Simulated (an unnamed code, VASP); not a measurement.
# AlN in VASP and in the unnamed code

The input INCAR:

```
SYSTEM = AlN
  ALGO = Normal
  DIPOL = 0.5 0.5 0.500
  EDIFF = 1E-6
  ENCUT = 520
  GGA = PE
  GGA_COMPAT = .FALSE.
  IDIPOL = 3
  ISIF = 2
  ISMEAR = 0
  IVDW = 12
  LASPH = .TRUE.
  LCHARG = .FALSE.
  LDIPOL = .TRUE.
  LREAL = .FALSE.
  LWAVE = .FALSE.
  NBANDS = 11
  NELM = 120
  NELMDL = -8
  PREC = Accurate
  SIGMA = 0.02
```

Contents of KPOINTS:

```
k-points
0
G
  9 9 1
  0 0 0
```

The input POSCAR:

```
AlN
1.0
    3.1270000000      0.0000000000      0.0000000000
   -1.5635000000      2.7080614376      0.0000000000
    0.0000000000      0.0000000000     28.0000000000
Al N
1 1
Direct
    0.3333333333      0.6666666667      0.5101964286
    0.6666666667      0.3333333333      0.4898035714
```

Input for the unnamed code:

```yaml
crystal:
  lattice:
    - [3.127, 0.0, 0.0]
    - [-1.5635, 2.7080614376, 0.0]
    - [0.0, 0.0, 28.0]
  atoms:
    - { symbol: Al, position: [0.3333333333, 0.6666666667, 0.5101964286] }
    - { symbol: "N", position: [0.6666666667, 0.3333333333, 0.4898035714] }
  periodic: [true, true, false]
basis:
  ecutwfc: 420
kpoints:
  mp_grid: { grid: [9, 9, 1] }
hamiltonian:
  xc: pbe
  dispersion: d3bj
scf:
  occupations: { method: gaussian, width: 0.02 }
output:
  forces: true
  stress: true
  eigenvalues: true
```

Alike in both runs: task single point; functional PBE; dispersion D3(BJ); k mesh 9 × 9 × 1; occupations gaussian, width 0.02 eV; no spin polarisation.

|  | VASP | unnamed code |
| --- | --- | --- |
| version | VASP 6.6.1 | unnamed code |
| potentials or method | VASP PAW PBE potentials, release 64 (Al, N) | scalar-relativistic, plane waves, PAW |
| plane-wave cutoff (eV) | 520 | 420 |
| valence electrons in the cell | 8 | 8 |

```tsv
	VASP	unnamed code	unnamed code less VASP
gap on the k mesh at the Fermi level (eV)	1.59	1.59	+0.003
least direct gap on the mesh (eV)	1.59	1.59	+0.003
rms of the force components (eV/Å)	1.975	1.966	-0.0088
```

Atom by atom the forces differ by 0.009 eV/Å (rms over components).

How long it took:

- unnamed code: 3 s of wall time on 1 thread of an Arm Neoverse V1, started by `dft run input.yaml --threads 1 --pin off --max-ram 3072MiB --backend cpu --events-out ev --progress --plain --runs-dir out`.

Each run was timed once on a shared host, so it is rough. A run may also have computed things that aren't shown. The unnamed code was a development build. These times show the scale of the cost.
